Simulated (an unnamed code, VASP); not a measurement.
One calculation of Mg2O5, two programs

The input INCAR:

```
PREC = Accurate
ENCUT = 520
EDIFF = 1E-6
ISMEAR = 0
SIGMA = 0.1
LREAL = F
LASPH = T
NELM = 150
ALGO = Normal
ISIF = 2
LWAVE = F
LCHARG = F
ISPIN = 2
MAGMOM = 0 0 1 1 1 1 1
LORBIT = 11
GGA = PE
NBANDS = 30
```

File KPOINTS:

```
regular mesh
0
Gamma
  6 6 2
```

Contents of POSCAR:

```
Mg2O5
1.0
    3.1299654963      0.0000000000      0.0000000000
   -1.5649827481      2.7106296327      0.0000000000
    0.0000000000      0.0000000000      8.7586749799
Mg O
2 5
Direct
    0.6666666667      0.3333333333      0.8588726754
    0.3333333333      0.6666666667      0.1411273246
    0.3333333333      0.6666666667      0.7435796959
    0.3333333333      0.6666666667      0.5860871124
    0.6666666667      0.3333333333      0.2564203041
    0.6666666667      0.3333333333      0.4139128876
    0.0000000000      0.0000000000      0.0000000000
```

Input for the unnamed code:

```yaml
crystal:
  lattice:
    - [3.1299654963, 0.0, 0.0]
    - [-1.5649827481, 2.7106296327, 0.0]
    - [0.0, 0.0, 8.7586749799]
  atoms:
    - { symbol: Mg, position: [0.6666666667, 0.3333333333, 0.8588726754] }
    - { symbol: Mg, position: [0.3333333333, 0.6666666667, 0.1411273246] }
    - { symbol: O, position: [0.3333333333, 0.6666666667, 0.7435796959], spin: 1.0 }
    - { symbol: O, position: [0.3333333333, 0.6666666667, 0.5860871124], spin: 1.0 }
    - { symbol: O, position: [0.6666666667, 0.3333333333, 0.2564203041], spin: 1.0 }
    - { symbol: O, position: [0.6666666667, 0.3333333333, 0.4139128876], spin: 1.0 }
    - { symbol: O, position: [0.0, 0.0, 0.0], spin: 1.0 }
basis:
  ecutwfc: 420
kpoints:
  mp_grid: { grid: [6, 6, 2] }
hamiltonian:
  xc: pbe
scf:
  occupations: { method: gaussian, width: 0.1 }
  lower_state_search: "off"
output:
  forces: true
  stress: true
  eigenvalues: true
  populations: true
magnetization:
  spin_polarized: true
```

Alike in both runs: task single point; functional PBE; k mesh 6 × 6 × 2; occupations gaussian, width 0.1 eV; collinear spin.

```csv
,VASP,unnamed code
version,VASP 6.6.1,unnamed code
potentials or method,"VASP PAW PBE potentials, release 64 (Mg, O)","scalar-relativistic, plane waves, PAW"
plane-wave cutoff (eV),520,420
valence electrons in the cell,34,50
```

|  | VASP | unnamed code | unnamed code less VASP |
| --- | --- | --- | --- |
| gap on the k mesh at the Fermi level (eV) | none | none | - |
| pressure (GPa) | 1.4 | 1.4 | -0.02 |
| traceless stress, the component that is largest in VASP (GPa) | 0.75 | -0.68 | -1.429 |
| rms of the force components (eV/Å) | 0.160 | 0.099 | -0.0612 |
| net moment per atom (μB) | 0.29 | 0.29 | 0.000 |
| size of the moment on the site where the two differ most (μB) | 0.68 | 0.53 | -0.142 |

Site moments also hang on the region over which each program counts them. Atom by atom the forces differ by 0.147 eV/Å (rms over components). A gap of «none» marks a metal or a gap that the smearing closes. The functional is the same, so the differences come from potentials, cutoffs and numerics. VASP's potentials hold 34 valence electrons a cell and the unnamed code's 50, so a difference there can come from the potentials and not from the codes.

The k mesh is coarse, so the values compare programs but aren't converged.

How long it took:

|  | unnamed code | VASP |
| --- | --- | --- |
| wall time | 6.3 s | not given |
| run on | 1 thread | 1 core |
| processor | Arm Neoverse V2 | Intel Xeon 6975P-C (Granite Rapids) |
| launch command | `dft run input.yaml --threads 1 --pin off --max-ram 2560MiB --backend cpu --events-out ev --progress --plain --runs-dir out` | `mpirun -np 1 vasp_std > vasp.out` |

Each time is that of a single run on a shared host, so it is rough. A run may also have computed things that aren't shown. The unnamed code was a development build. These times show the scale of the cost.
